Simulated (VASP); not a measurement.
Wanted: the native input for a VASP 6.6.1 run.

```yaml
Task: relaxation of cell and atoms
Functional: PBE
Potentials_or_basis: VASP PAW PBE potentials, release 64 (Al, In_d, Sb, As)
Cutoff: 500 eV
k_mesh: 6 × 6 × 6
Occupations: gaussian, width 0.1 eV
Spin: no spin polarisation
Dipole_correction: no
Second_try: timeout
Further_INCAR_settings: ALGO = Normal; EDIFF = 1e-07; IBRION = 2; EDIFFG = -0.04; NSW = 90; ISIF = 3
```

The structure of AlIn2Sb2As lies in POSCAR:

```
AlIn2Sb2As
1.0
   -2.3631819300      2.3631819300      6.1901240100
    2.3631819300     -2.3631819300      6.1901240100
    2.3631819300      2.3631819300     -6.1901240100
Al In Sb As
1 2 2 1
Direct
    0.5000000000      0.5000000000      0.0000000000
    0.1424100000      0.1424100000      0.0000000000
    0.8575900000      0.8575900000      0.0000000000
    0.7500000000      0.2500000000      0.5000000000
    0.2500000000      0.7500000000      0.5000000000
    0.0000000000      0.0000000000      0.0000000000
```

The cell was generated, and may not be a known phase.

These files were run (other wordings do the same):

INCAR

```
ALGO = Normal ; EDIFF = 1E-7
EDIFFG = -0.04 ; ENCUT = 500
GGA = PE ; GGA_COMPAT = False
IBRION = 2 ; ISIF = 3
ISMEAR = 0 ; KPAR = 8
LASPH = True ; LCHARG = False
LREAL = False ; LWAVE = False
NELM = 120 ; NELMIN = 4
NSW = 90 ; PREC = Accurate
SIGMA = 0.1
```

KPOINTS

```
k-points
0
Gamma
  6 6 6
```

Potentials or basis: VASP PAW PBE potentials, release 64 (Al, In_d, Sb, As).

The run is started by

```sh
$ cat potpaw_PBE.64/Al/POTCAR potpaw_PBE.64/In_d/POTCAR potpaw_PBE.64/Sb/POTCAR potpaw_PBE.64/As/POTCAR > POTCAR
$ mpirun -np 8 vasp_std > vasp.out
```

It gave:

| Property | Result |
| --- | --- |
| Relaxed volume | 30.81 Å³/atom |
| Relaxed cell | a = 10.742 Å, b = 10.742 Å, c = 10.742 Å, α = 157.27°, β = 157.27°, γ = 32.36° |
| Space group after relaxing (to 0.1 Å) | I4/mmm (No. 139) |
| Energy gained by relaxing | 3087.1 meV/atom |
| Ionic steps | 35 |
| Pressure after relaxing | 0.0 GPa |
| Largest force after relaxing | 0.010 eV/Å |
| Band gap on the k mesh | zero (bands 22 and 23 overlap by 1.53 eV) |

Caveat: the volume moved by over 15 % at a fixed basis, so the end points are rough; spin-orbit coupling is left out, which moves the levels of the heavy elements.

Wall time 29 min on 8 MPI ranks on Intel(R) Xeon(R) Platinum 8375C CPU @ 2.90GHz (Ice Lake) (shared host), peak memory 0.54 GiB a rank.
